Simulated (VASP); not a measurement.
# Ca (Fd-3m) in VASP: a series of runs

The runs below take Ca through single point, with PBE.

Everything below comes from runs of VASP 6.6.1. Logs are shortened: lines on timing, memory, paths and dates and some standing lists are left out, and cuts for length are marked.

## Step 1: The cell of the first run

The structure is cubic, space group Fd-3m (No. 227). The conventional cell has a = 8.691 Å, b = 8.691 Å, c = 8.691 Å, α = 90.00°, β = 90.00°, γ = 90.00°. Ca (site symmetry -43m) has 4 Ca at 3.76 Å within 4.9 Å.

This isn't the form of Ca at room conditions, which is fcc.

## Step 2: Single point, PBE (82.05 Å³/atom)

INCAR

```
SYSTEM = Ca
PREC     = Accurate       ! precision mode
ENCUT    = 520            ! plane-wave cutoff, eV
EDIFF    = 1E-6           ! SCF threshold, eV
ISMEAR   = -1             ! smearing method
SIGMA    = 0.1            ! smearing width, eV
LREAL    = .False.        ! projectors in reciprocal space
LASPH    = .True.         ! aspherical terms in the spheres
NELM     = 100            ! most SCF steps
ALGO     = Normal         ! electronic algorithm
ISIF     = 2              ! what is computed and relaxed
LWAVE    = .False.        ! write WAVECAR
LCHARG   = .False.        ! write CHGCAR
GGA      = PE             ! functional
NBANDS   = 17             ! bands
```

KPOINTS

```
regular mesh
0
Gamma
  11 11 11
  0 0 0
```

POSCAR

```
Ca
1.0
    0.0000000000      4.3453186755      4.3453186755
    4.3453186755      0.0000000000      4.3453186755
    4.3453186755      4.3453186755      0.0000000000
Ca
2
Direct
    0.1250000000      0.1250000000      0.1250000000
    0.8750000000      0.8750000000      0.8750000000
```

Potentials or basis: VASP PAW PBE potentials, release 64 (Ca_sv).

Command:

```sh
$ cat potpaw_PBE.64/Ca_sv/POTCAR > POTCAR
$ mpirun -np 1 vasp_std > vasp.out
```

OUTCAR:

```text
SYSTEM = Ca
   PREC = Accurate
   ENCUT = 520
   EDIFF = 1E-6
   ISMEAR = -1
   LREAL = .False.
   LASPH = .True.
   NELM = 100
   ISIF = 2
   GGA = PE

 ion  position               nearest neighbor table
   1  0.125  0.125  0.125-
   2  0.875  0.875  0.875-

  LATTYP: Found a face centered cubic cell.
 ALAT       =     8.6906373510

  Lattice vectors:

 A1 = (   0.0000000000,   4.3453186755,   4.3453186755)
 A2 = (   4.3453186755,   0.0000000000,   4.3453186755)
 A3 = (   4.3453186755,   4.3453186755,   0.0000000000)

Analysis of symmetry for initial positions (statically):
=====================================================================
 Subroutine PRICEL returns:
 Original cell was already a primitive cell.

 Routine SETGRP: Setting up the symmetry group for a
 face centered cubic supercell.

 Subroutine GETGRP returns: Found 48 space group operations
 (whereof 12 operations were pure point group operations)
 out of a pool of 48 trial point group operations.

The static configuration has the point symmetry D_3d.
 The point group associated with its full space group is O_h .

Analysis of symmetry for dynamics (positions and initial velocities):
=====================================================================
 Subroutine PRICEL returns:
 Original cell was already a primitive cell.

 Routine SETGRP: Setting up the symmetry group for a
 face centered cubic supercell.

 Subroutine GETGRP returns: Found 48 space group operations
 (whereof 12 operations were pure point group operations)
 out of a pool of 48 trial point group operations.

The dynamic configuration has the point symmetry D_3d.
 The point group associated with its full space group is O_h .

 Subroutine INISYM returns: Found 48 space group operations
 (whereof 12 operations are pure point group operations),
 and found     1 'primitive' translations

----------------------------------------------------------------------------------------

                                     Primitive cell

  volume of cell :     164.0948

  direct lattice vectors                    reciprocal lattice vectors
     0.000000000  4.345318675  4.345318675    -0.115066359  0.115066359  0.115066359
     4.345318675  0.000000000  4.345318675     0.115066359 -0.115066359  0.115066359
     4.345318675  4.345318675  0.000000000     0.115066359  0.115066359 -0.115066359

  length of vectors
     6.145208604  6.145208604  6.145208604     0.199300781  0.199300781  0.199300781

  position of ions in fractional coordinates (direct lattice)
[... 79 lines left out ...]
   EDIFF  = 0.1E-05   stopping-criterion for ELM
   LREAL  =      F    real-space projection
   EDIFFG = 0.1E-04   stopping-criterion for IOM
   NSW    =      0    number of steps for IOM
   IBRION =     -1    ionic relax: 0-MD 1-quasi-New 2-CG
   NFREE  =      0    steps in history (QN), initial steepest desc. (CG)
   ISIF   =      2    stress and relaxation
   ISYM   =      2    0-nonsym 1-usesym 2-fastsym
   POTIM  = 0.5000    time-step for ionic-motion
   TEBEG  =    0.0;   TEEND  =   0.0 temperature during run
   PSTRESS=    0.0 pullay stress
   NELECT =      20.0000    total number of electrons
   NUPDOWN=      -1.0000    fix difference up-down
   EMIN   =  10.00;   EMAX   =-10.00  energy-range for DOS
   EFERMI =   0.00;   METHOD = LEGACY
   ISMEAR =    -1;   SIGMA  =   0.10  broadening in eV -4-tet -1-fermi 0-gaus
   EFERMI_NEDOS =   21; number of points for ismear=-14 and -15
   IALGO  =     38    algorithm
   IMIX   =      4    mixing-type and parameters
     AMIX     =   0.40;   BMIX     =  1.00
     AMIX_MAG =   1.60;   BMIX_MAG =  1.00
  volume/ion in A,a.u.               =      82.05       553.68
  Fermi-wavevector in a.u.,A,eV,Ry     =   0.811683  1.533859  8.963920  0.658830
  Thomas-Fermi vector in A             =   1.921088
   LORBIT       =      0    0 simple, 1 ext, 2 COOP (PROOUT), +10 PAW based schemes
   GGA     = PE    functional components
   LHFCALC =     F    Hartree Fock is set to
   AEXX    =    0.0000 exact exchange contribution
   IVDW    =     0    specifies the selected vdW correction
   LEPSILON=     F    determine dielectric tensor
   LRPA    =     F    only Hartree local field effects (RPA)
 non-spin polarized calculation
  energy-cutoff  :      520.00
  volume of cell :      164.09
 maximum number of plane-waves:      4477
 NGX is ok and might be reduce to    48
   NGX = 23   NGY = 23   NGZ = 23

 number of electron      20.0000002 magnetization

 Free energy of the ion-electron system (eV)
  ---------------------------------------------------
  ext. energy  EPLUGINS =         0.00000000
  ---------------------------------------------------
  free energy    TOTEN  =        -1.82439696 eV

  energy without entropy =       -1.71643271  energy(sigma->0) =       -1.77041484

 E-fermi :  -0.1442     XC(G=0):  -5.7343

 val. band max:       -0.1473915198   @ k =  -0.3636   0.3636   0.1818
 cond. band min:      -0.1225327586   @ k =  -0.3636   0.4545   0.1818
 fundamental gap:      0.0248587612
 Fermi energy:        -0.1441567124

 k-point     1 :       0.0000    0.0000    0.0000
  band No.  band energies     occupation
      1     -43.3450      2.00000
      2     -43.3307      2.00000
      3     -24.3226      2.00000
      4     -24.3226      2.00000
      5     -24.3226      2.00000
      6     -24.2687      2.00000
[... 457 lines left out ...]
      4     -24.3254      2.00000
      5     -24.3177      2.00000
      6     -24.2740      2.00000
[... 9 lines left out ...]
     16       1.2845      0.00000
     17       1.4011      0.00000

 [... further k-points ...]

------------------------ aborting loop because EDIFF is reached ----------------------------------------

  FORCE on cell =-STRESS in cart. coord.  units (eV):
  Direction    XX          YY          ZZ          XY          YZ          ZX
  --------------------------------------------------------------------------------------
  -------------------------------------------------------------------------------------
  Total       -0.1221967     -0.1221967     -0.1221967     -0.0000000     -0.0000000      0.0000000
  in kB       -1.1930956     -1.1930956     -1.1930956     -0.0000000     -0.0000000      0.0000000
  external PRESSURE =      -1.1930956 kB  Pullay stress =       0.0000000 kB

 VOLUME and BASIS-vectors are now :
 -----------------------------------------------------------------------------
  energy-cutoff  :      520.00
  volume of cell :      164.09
      direct lattice vectors                 reciprocal lattice vectors
     0.000000000  4.345318675  4.345318675    -0.115066359  0.115066359  0.115066359
     4.345318675  0.000000000  4.345318675     0.115066359 -0.115066359  0.115066359
     4.345318675  4.345318675  0.000000000     0.115066359  0.115066359 -0.115066359

 POSITION                                       TOTAL-FORCE (eV/Angst)
 -----------------------------------------------------------------------------------
      1.08633      1.08633      1.08633        -0.000000     -0.000000      0.000000
      7.60431      7.60431      7.60431         0.000000      0.000000     -0.000000
 -----------------------------------------------------------------------------------
    total drift:                                0.000000      0.000000      0.000000

  FREE ENERGIE OF THE ION-ELECTRON SYSTEM (eV)
  ---------------------------------------------------
  free  energy   TOTEN  =        -1.8243969637 eV

  energy  without entropy=       -1.7164327137  energy(sigma->0) =       -1.77041484
```

stdout:

```text
POSCAR found type information on POSCAR Ca
 POSCAR found :  1 types and       2 ions
 scaLAPACK will be used
 LDA part: xc-table for (Slater+PW92), standard interpolation
 POSCAR, INCAR and KPOINTS ok, starting setup
 FFT: planning ... GRIDC
 FFT: planning ... GRID_SOFT
 FFT: planning ... GRID
 WAVECAR not read
 entering main loop
```

Run time: 4 min. Hardware: 1 thread of Oxide Virtual Turin-like, shared host; peak memory 0.35 GiB.

Results:

| Item | Value |
| --- | --- |
| Free energy | -1.8244 eV |
| Pressure | -0.1 GPa |
| Band gap on the k mesh | zero (bands 10 and 11 overlap by 0.76 eV) |

Levels at points of the mesh, in eV from the Fermi level:
| k point | band 8 | band 9 | band 10 | band 11 | band 12 | band 13 |
| --- | --- | --- | --- | --- | --- | --- |
| (0.00, 0.00, 0.00) | -24.12 | -2.94 | 0.62 | 0.62 | 0.62 | 0.87 |

## Step 3: Single point, PBE (85.20 Å³/atom)

This run uses another cell than the first one, of 85.20 Å³/atom.

INCAR

```
ALGO = Normal ; EDIFF = 1E-6
ENCUT = 520 ; GGA = PE
ISIF = 2 ; ISMEAR = -1
LASPH = T ; LCHARG = T
LELF = T ; LREAL = F
LVHAR = T ; LWAVE = F
NBANDS = 17 ; NELM = 80
PREC = Accurate ; SIGMA = 0.1
```

KPOINTS

```
k-points
0
Gamma
  11 11 11
```

POSCAR

```
Ca
1.0
    0.0000000000      4.4003285491      4.4003285491
    4.4003285491      0.0000000000      4.4003285491
    4.4003285491      4.4003285491      0.0000000000
Ca
2
Direct
    0.1250000000      0.1250000000      0.1250000000
    0.8750000000      0.8750000000      0.8750000000
```

Potentials or basis: VASP PAW PBE potentials, release 64 (Ca_sv).

Command:

```sh
$ cat potpaw_PBE.64/Ca_sv/POTCAR > POTCAR
$ mpirun -np 1 vasp_std > vasp.out
```

OUTCAR:

```text
EDIFF = 1E-6
   ENCUT = 520
   GGA = PE
   ISIF = 2
   ISMEAR = -1
   LASPH = T
   LREAL = F
   NELM = 80
   PREC = Accurate

 ion  position               nearest neighbor table
   1  0.125  0.125  0.125-
   2  0.875  0.875  0.875-

  LATTYP: Found a face centered cubic cell.
 ALAT       =     8.8006570982

  Lattice vectors:

 A1 = (   0.0000000000,   4.4003285491,   4.4003285491)
 A2 = (   4.4003285491,   0.0000000000,   4.4003285491)
 A3 = (   4.4003285491,   4.4003285491,   0.0000000000)

Analysis of symmetry for initial positions (statically):
=====================================================================
 Subroutine PRICEL returns:
 Original cell was already a primitive cell.

 Routine SETGRP: Setting up the symmetry group for a
 face centered cubic supercell.

 Subroutine GETGRP returns: Found 48 space group operations
 (whereof 12 operations were pure point group operations)
 out of a pool of 48 trial point group operations.
[... 159 lines left out ...]
  ---------------------------------------------------
  free energy    TOTEN  =        -1.81740922 eV

  energy without entropy =       -1.71105356  energy(sigma->0) =       -1.76423139

 E-fermi :  -0.2198     XC(G=0):  -5.6350

 val. band max:       -0.2302700428   @ k =  -0.3636   0.2727   0.0000
 cond. band min:      -0.2163642833   @ k =  -0.3636   0.4545   0.0909
 fundamental gap:      0.0139057594
 Fermi energy:        -0.2197820827

 k-point     1 :       0.0000    0.0000    0.0000
  band No.  band energies     occupation
      1     -43.4679      2.00000
      2     -43.4558      2.00000
      3     -24.4406      2.00000
      4     -24.4406      2.00000
      5     -24.4406      2.00000
      6     -24.3933      2.00000
[... 457 lines left out ...]
      4     -24.4430      2.00000
      5     -24.4362      2.00000
      6     -24.3979      2.00000
[... 9 lines left out ...]
     16       1.1792      0.00000
     17       1.2921      0.00000

 [... further k-points ...]

------------------------ aborting loop because EDIFF is reached ----------------------------------------

  FORCE on cell =-STRESS in cart. coord.  units (eV):
  Direction    XX          YY          ZZ          XY          YZ          ZX
  --------------------------------------------------------------------------------------
  -------------------------------------------------------------------------------------
  Total       -0.2726241     -0.2726241     -0.2726241     -0.0000000      0.0000000      0.0000000
  in kB       -2.5632414     -2.5632414     -2.5632414     -0.0000000      0.0000000      0.0000000
  external PRESSURE =      -2.5632414 kB  Pullay stress =       0.0000000 kB

 VOLUME and BASIS-vectors are now :
 -----------------------------------------------------------------------------
  energy-cutoff  :      520.00
  volume of cell :      170.41
      direct lattice vectors                 reciprocal lattice vectors
     0.000000000  4.400328549  4.400328549    -0.113627879  0.113627879  0.113627879
     4.400328549  0.000000000  4.400328549     0.113627879 -0.113627879  0.113627879
     4.400328549  4.400328549  0.000000000     0.113627879  0.113627879 -0.113627879

 POSITION                                       TOTAL-FORCE (eV/Angst)
 -----------------------------------------------------------------------------------
      1.10008      1.10008      1.10008        -0.000000     -0.000000     -0.000000
      7.70057      7.70057      7.70057         0.000000      0.000000      0.000000
 -----------------------------------------------------------------------------------
    total drift:                                0.000000      0.000000      0.000000

  FREE ENERGIE OF THE ION-ELECTRON SYSTEM (eV)
  ---------------------------------------------------
  free  energy   TOTEN  =        -1.8174092157 eV

  energy  without entropy=       -1.7110535622  energy(sigma->0) =       -1.76423139
```

stdout:

```text
POSCAR found type information on POSCAR Ca
 POSCAR found :  1 types and       2 ions
 scaLAPACK will be used
 LDA part: xc-table for (Slater+PW92), standard interpolation
 POSCAR, INCAR and KPOINTS ok, starting setup
 FFT: planning ... GRIDC
 FFT: planning ... GRID_SOFT
 FFT: planning ... GRID
 WAVECAR not read
 entering main loop
```

Run time: 4.6 min. Hardware: 1 thread of Oxide Virtual Turin-like, shared host; peak memory 0.34 GiB.

Results:

```yaml
Free_energy: -1.8174 eV
Pressure: -0.3 GPa
Band_gap_on_the_k_mesh: zero (bands 10 and 11 overlap by 0.73 eV)
```

## Step 4: Single point, PBE (88.36 Å³/atom)

This run uses another cell than the first one, of 88.36 Å³/atom.

INCAR

```
ALGO = Normal ; EDIFF = 1E-6
ENCUT = 520 ; GGA = PE
ISIF = 2 ; ISMEAR = -1
LASPH = True ; LCHARG = False
LREAL = False ; LWAVE = False
NBANDS = 17 ; NELM = 60
PREC = Accurate ; SIGMA = 0.1
```

KPOINTS is that of step 3.

POSCAR

```
Ca
1.0
    0.0000000000      4.4539963816      4.4539963816
    4.4539963816      0.0000000000      4.4539963816
    4.4539963816      4.4539963816      0.0000000000
Ca
2
Direct
    0.1250000000      0.1250000000      0.1250000000
    0.8750000000      0.8750000000      0.8750000000
```

Command:

```sh
$ cat potpaw_PBE.64/Ca_sv/POTCAR > POTCAR
$ mpirun -np 1 vasp_std > vasp.out
```

It took 4.4 min on 1 thread of Oxide Virtual Turin-like, shared host; peak memory 0.36 GiB.

Results (log left out):

```yaml
Free_energy: -1.8054 eV
Pressure: -0.4 GPa
Band_gap_on_the_k_mesh: zero (bands 10 and 11 overlap by 0.69 eV)
```

Levels at points of the mesh, in eV from the Fermi level:
```tsv
k point	band 8	band 9	band 10	band 11	band 12	band 13
(0.00, 0.00, 0.00)	-24.22	-2.85	0.59	0.59	0.59	0.86
```

## Step 5: Overview

```csv
cell,gap on the mesh (eV),pressure (GPa)
"a = 6.145 Å, angles 60.0°, 2 atoms",none,-0.1
"a = 6.223 Å, angles 60.0°, 2 atoms",none,-0.3
"a = 6.299 Å, angles 60.0°, 2 atoms",none,-0.4
```

Alike in all rows: task single point; level PBE; potentials or basis VASP PAW PBE potentials, release 64 (Ca_sv); no spin polarisation; k mesh 11 × 11 × 11; cutoff (eV) 520; smearing fermi-dirac 0.1 eV.

Absolute energies hang on the potentials; compare differences alone.

The gap in the log of VASP goes by the Fermi energy; the results here count the filled bands.